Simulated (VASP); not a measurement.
# Si3IrRu (Pm-3m) in VASP: further runs, part 2 of 2

VASP 6.6.1.

## Step 4: Single point, PBE

This run uses another cell than the first one, of 18.89 Å³/atom, 1.040 times its volume.

Contents of INCAR:

```
SYSTEM = Si3IrRu
  PREC = Accurate
  ENCUT = 500
  EDIFF = 1E-6
  ISMEAR = 0
  SIGMA = 0.2
  LREAL = .FALSE.
  LASPH = .TRUE.
  NELM = 120
  ALGO = Normal
  ISIF = 2
  LWAVE = .FALSE.
  LCHARG = .FALSE.
  GGA = PE
  NBANDS = 26
  GGA_COMPAT = .FALSE.
```

Contents of KPOINTS:

```
Automatic mesh
0
G
  4 4 4
  0 0 0
```

Contents of POSCAR:

```
Si3IrRu
1.0
    4.5541276759      0.0000000000      0.0000000000
    0.0000000000      4.5541276759      0.0000000000
    0.0000000000      0.0000000000      4.5541276759
Si Ru Ir
3 1 1
Direct
    0.5000000000      0.0000000000      0.0000000000
    0.0000000000      0.5000000000      0.0000000000
    0.0000000000      0.0000000000      0.5000000000
    0.5000000000      0.5000000000      0.5000000000
    0.0000000000      0.0000000000      0.0000000000
```

Potentials or basis: VASP PAW PBE potentials, release 64 (Si, Ru_pv, Ir).

Command:

```sh
$ cat potpaw_PBE.64/Si/POTCAR potpaw_PBE.64/Ru_pv/POTCAR potpaw_PBE.64/Ir/POTCAR > POTCAR
$ mpirun -np 1 vasp_std > vasp.out
```

OUTCAR:

```text
SYSTEM = Si3IrRu
   PREC = Accurate
   ENCUT = 500
   EDIFF = 1E-6
   ISMEAR = 0
   LREAL = .FALSE.
   LASPH = .TRUE.
   NELM = 120
   ISIF = 2
   GGA = PE

 ion  position               nearest neighbor table
   1  0.500  0.000  0.000-   5 2.28   5 2.28   4 3.22   4 3.22   4 3.22   4 3.22
   2  0.000  0.500  0.000-   5 2.28   5 2.28   4 3.22   4 3.22   4 3.22   4 3.22
   3  0.000  0.000  0.500-   5 2.28   5 2.28   4 3.22   4 3.22   4 3.22   4 3.22
   4  0.500  0.500  0.500-   1 3.22   2 3.22   3 3.22   1 3.22   2 3.22   1 3.22   3 3.22   1 3.22
                             2 3.22   3 3.22   2 3.22   3 3.22
   5  0.000  0.000  0.000-   1 2.28   2 2.28   3 2.28   3 2.28   2 2.28   1 2.28

  LATTYP: Found a simple cubic cell.
 ALAT       =     4.5541276759

  Lattice vectors:

 A1 = (   4.5541276759,   0.0000000000,   0.0000000000)
 A2 = (   0.0000000000,   4.5541276759,   0.0000000000)
 A3 = (   0.0000000000,   0.0000000000,   4.5541276759)

Analysis of symmetry for initial positions (statically):
=====================================================================
 Subroutine PRICEL returns:
 Original cell was already a primitive cell.

 Routine SETGRP: Setting up the symmetry group for a
 simple cubic supercell.

 Subroutine GETGRP returns: Found 48 space group operations
 (whereof 48 operations were pure point group operations)
 out of a pool of 48 trial point group operations.

The static configuration has the point symmetry O_h .

Analysis of symmetry for dynamics (positions and initial velocities):
=====================================================================
 Subroutine PRICEL returns:
 Original cell was already a primitive cell.

 Routine SETGRP: Setting up the symmetry group for a
 simple cubic supercell.

 Subroutine GETGRP returns: Found 48 space group operations
 (whereof 48 operations were pure point group operations)
 out of a pool of 48 trial point group operations.

The dynamic configuration has the point symmetry O_h .

 Subroutine INISYM returns: Found 48 space group operations
 (whereof 48 operations are pure point group operations),
 and found     1 'primitive' translations

[... 110 lines left out ...]
   GGA     = PE    functional components
   LHFCALC =     F    Hartree Fock is set to
   AEXX    =    0.0000 exact exchange contribution
   IVDW    =     0    specifies the selected vdW correction
   LEPSILON=     F    determine dielectric tensor
   LRPA    =     F    only Hartree local field effects (RPA)
 non-spin polarized calculation
 Gauss-broadening in eV      SIGMA  =   0.20
  energy-cutoff  :      500.00
  volume of cell :       94.45
 maximum number of plane-waves:      2440
 NGX is ok and might be reduce to    36
   NGX = 17   NGY = 17   NGZ = 17

 number of electron      35.0000004 magnetization

 Free energy of the ion-electron system (eV)
  ---------------------------------------------------
  ext. energy  EPLUGINS =         0.00000000
  ---------------------------------------------------
  free energy    TOTEN  =       -29.49356729 eV

  energy without entropy =      -29.35860672  energy(sigma->0) =      -29.42608701

 E-fermi :   7.0563     XC(G=0): -10.7401

 val. band max:        7.0544242381   @ k =   0.5000   0.5000   0.0000
 cond. band min:       7.1435532330   @ k =   0.5000   0.5000   0.2500
 fundamental gap:      0.0891289949
 Fermi energy:         7.0563067844

 k-point     1 :       0.0000    0.0000    0.0000
  band No.  band energies     occupation
      1     -34.3506      2.00000
      2     -34.3506      2.00000
      3     -34.3506      2.00000
      4      -4.5728      2.00000
      5      -1.3049      2.00000
      6      -1.3049      2.00000
[... 279 lines left out ...]
     25      15.0159      0.00000
     26      15.0165      0.00000

------------------------ aborting loop because EDIFF is reached ----------------------------------------

  FORCE on cell =-STRESS in cart. coord.  units (eV):
  Direction    XX          YY          ZZ          XY          YZ          ZX
  --------------------------------------------------------------------------------------
  -------------------------------------------------------------------------------------
  Total        0.1762635      0.1762635      0.1762635      0.0000000      0.0000000      0.0000000
  in kB        2.9899040      2.9899040      2.9899040      0.0000000      0.0000000      0.0000000
  external PRESSURE =       2.9899040 kB  Pullay stress =       0.0000000 kB

 VOLUME and BASIS-vectors are now :
 -----------------------------------------------------------------------------
  energy-cutoff  :      500.00
  volume of cell :       94.45
      direct lattice vectors                 reciprocal lattice vectors
     4.554127676  0.000000000  0.000000000     0.219581020  0.000000000  0.000000000
     0.000000000  4.554127676  0.000000000     0.000000000  0.219581020  0.000000000
     0.000000000  0.000000000  4.554127676     0.000000000  0.000000000  0.219581020

 POSITION                                       TOTAL-FORCE (eV/Angst)
 -----------------------------------------------------------------------------------
      2.27706      0.00000      0.00000         0.000000      0.000000      0.000000
      0.00000      2.27706      0.00000         0.000000      0.000000      0.000000
      0.00000      0.00000      2.27706         0.000000      0.000000      0.000000
      2.27706      2.27706      2.27706         0.000000      0.000000      0.000000
      0.00000      0.00000      0.00000         0.000000      0.000000      0.000000
 -----------------------------------------------------------------------------------
    total drift:                                0.000000      0.000000      0.000000

  FREE ENERGIE OF THE ION-ELECTRON SYSTEM (eV)
  ---------------------------------------------------
  free  energy   TOTEN  =       -29.4935672926 eV

  energy  without entropy=      -29.3586067224  energy(sigma->0) =      -29.42608701
```

stdout:

```text
POSCAR found type information on POSCAR SiRuIr
 POSCAR found :  3 types and       5 ions
 scaLAPACK will be used
 LDA part: xc-table for (Slater+PW92), standard interpolation
 POSCAR, INCAR and KPOINTS ok, starting setup
 FFT: planning ... GRIDC
 FFT: planning ... GRID_SOFT
 FFT: planning ... GRID
 WAVECAR not read
 entering main loop
```

Wall time 26 s (1 thread of Intel Xeon 6975P-C (Granite Rapids), shared host); peak memory 0.21 GiB.

What came out:

```
Free energy : -29.4936 eV
Pressure    : 0.3 GPa
```

Caveat: spin-orbit coupling is left out, which moves the levels of the heavy elements.

## Step 5: Single point, PBE

This run uses another cell than the first one, of 18.90 Å³/atom, 1.040 times its volume.

Contents of INCAR:

```
SYSTEM = Si3IrRu
ALGO = Normal ; EDIFF = 1E-6
ENCUT = 500 ; GGA = PE
GGA_COMPAT = .FALSE. ; ISIF = 2
ISMEAR = 0 ; LASPH = .TRUE.
LCHARG = .TRUE. ; LELF = .TRUE.
LREAL = .FALSE. ; LVHAR = .TRUE.
LWAVE = .FALSE. ; NBANDS = 26
NELM = 120 ; PREC = Accurate
SIGMA = 0.2
```

Contents of KPOINTS:

```
k-points
0
G
  4 4 4
  0 0 0
```

Contents of POSCAR:

```
Si3IrRu
1.0
    4.5546011486      0.0000000000      0.0000000000
    0.0000000000      4.5546011486      0.0000000000
    0.0000000000      0.0000000000      4.5546011486
Si Ru Ir
3 1 1
Direct
    0.0000000000      0.5000000000      0.5000000000
    0.5000000000      0.5000000000      0.0000000000
    0.5000000000      0.0000000000      0.5000000000
    0.0000000000      0.0000000000      0.0000000000
    0.5000000000      0.5000000000      0.5000000000
```

Command:

```sh
$ cat potpaw_PBE.64/Si/POTCAR potpaw_PBE.64/Ru_pv/POTCAR potpaw_PBE.64/Ir/POTCAR > POTCAR
$ mpirun -np 1 vasp_std > vasp.out
```

Wall time 26 s (1 thread of Intel Xeon 6975P-C (Granite Rapids), shared host); peak memory 0.21 GiB.

The run converged. Its results:

| Item | Value |
| --- | --- |
| Free energy | -29.4936 eV |
| Pressure | 0.3 GPa |

Levels at points of the mesh, in eV from the Fermi level:
| k point | band 14 | band 15 | band 16 | band 17 | band 18 | band 19 | band 20 | band 21 | band 22 | band 23 |
| --- | --- | --- | --- | --- | --- | --- | --- | --- | --- | --- |
| (0.00, 0.00, 0.00) | -1.51 | -0.44 | -0.44 | -0.44 | -0.34 | 1.36 | 1.36 | 1.36 | 1.39 | 1.39 |
| (0.50, 0.00, 0.00) | -0.97 | -0.58 | -0.05 | 0.23 | 0.23 | 0.50 | 0.96 | 1.78 | 1.78 | 2.30 |
| (0.50, 0.50, 0.00) | -0.67 | -0.67 | -0.53 | -0.31 | -0.13 | -0.13 | 0.00 | 2.22 | 3.53 | 3.53 |
| (0.50, 0.50, 0.50) | -0.21 | -0.21 | -0.11 | -0.11 | -0.11 | 0.09 | 0.09 | 0.09 | 4.50 | 4.50 |

Caveat: spin-orbit coupling is left out, which moves the levels of the heavy elements.

## Step 6: Overview

```csv
cell,gap on the mesh (eV),pressure (GPa)
"a = 4.495 Å, 5 atoms",none,0.6
"a = 4.497 Å, 5 atoms",none,0.5
"a = 4.554 Å, 5 atoms",none,0.3
"a = 4.555 Å, 5 atoms",none,0.3
```

Alike in all rows: task single point; level PBE; potentials or basis VASP PAW PBE potentials, release 64 (Si, Ru_pv, Ir); no spin polarisation; k mesh 4 × 4 × 4; cutoff (eV) 500; smearing gaussian 0.2 eV.

Caveats: spin-orbit coupling is left out, which moves the levels of the heavy elements.

Total energies depend on the potentials used, so only differences within one code and one set of settings carry meaning.
